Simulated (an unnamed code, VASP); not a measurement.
## Mg3BiSb: VASP beside the unnamed code

```
CELL_PARAMETERS angstrom
0.00000 0.00266 7.26825
6.89887 3.98815 0.00146
-6.89887 3.98815 0.00146
ATOMIC_POSITIONS crystal
Mg 0.63162 0.33332 0.33690
Mg 0.63162 0.67024 0.99999
Mg 0.63166 0.99709 0.66376
Mg 0.37264 0.32967 0.99633
Mg 0.37084 0.66969 0.66682
Mg 0.37084 0.00016 0.33636
Mg 0.99832 0.99085 0.98986
Mg 0.99832 0.32319 0.65752
Mg 0.99818 0.68561 0.35228
Bi 0.21758 0.33387 0.33243
Bi 0.21758 0.66577 0.00054
Bi 0.78471 0.33391 0.00058
Sb 0.22742 0.00077 0.66743
Sb 0.77434 0.66620 0.66632
Sb 0.77434 0.99966 0.33287
```

Alike in both runs: functional PBEsol; k mesh 6 × 6 × 6; occupations gaussian, width 0.01 eV; no spin polarisation.

The unnamed code relaxed the structure, and its values are those at the end. VASP's run is a single point on that final structure, the one shown.

```csv
,VASP,unnamed code
version,VASP 6.6.1,unnamed code
potentials or method,"VASP PAW PBE potentials, release 64 (Mg, Bi_d, Sb)","scalar-relativistic, plane waves, PAW"
plane-wave cutoff (eV),520,420
valence electrons in the cell,78,180
```

The unnamed code gave:

* gap on the k mesh at the Fermi level (eV): 0.08
* least direct gap on the mesh (eV): 0.21
* pressure (GPa): 0.0
* rms of the force components (eV/Å): 0.001

Task: Estimate VASP's values.

Result: gap on the k mesh at the Fermi level (eV): 0.06; least direct gap on the mesh (eV): 0.20; pressure (GPa): 0.0; rms of the force components (eV/Å): 0.009.

VASP's potentials were made for PBE, not for PBEsol. VASP's potentials hold 78 valence electrons a cell and the unnamed code's 180, so a difference there can come from the potentials and not from the codes.

Neither program's run includes spin-orbit coupling.

Cost of the runs:

- unnamed code: 6.5 min of wall time on 4 threads of an Arm Neoverse V2, started by `dft run input.yaml --threads 4 --pin off --max-ram 10240MiB --backend cpu --events-out ev --progress --plain --runs-dir out`.

Each time is that of a single run on a host shared with other jobs, which can slow it. The unnamed code's time covers its whole relaxation, of 5 steps. The unnamed code was a development build.
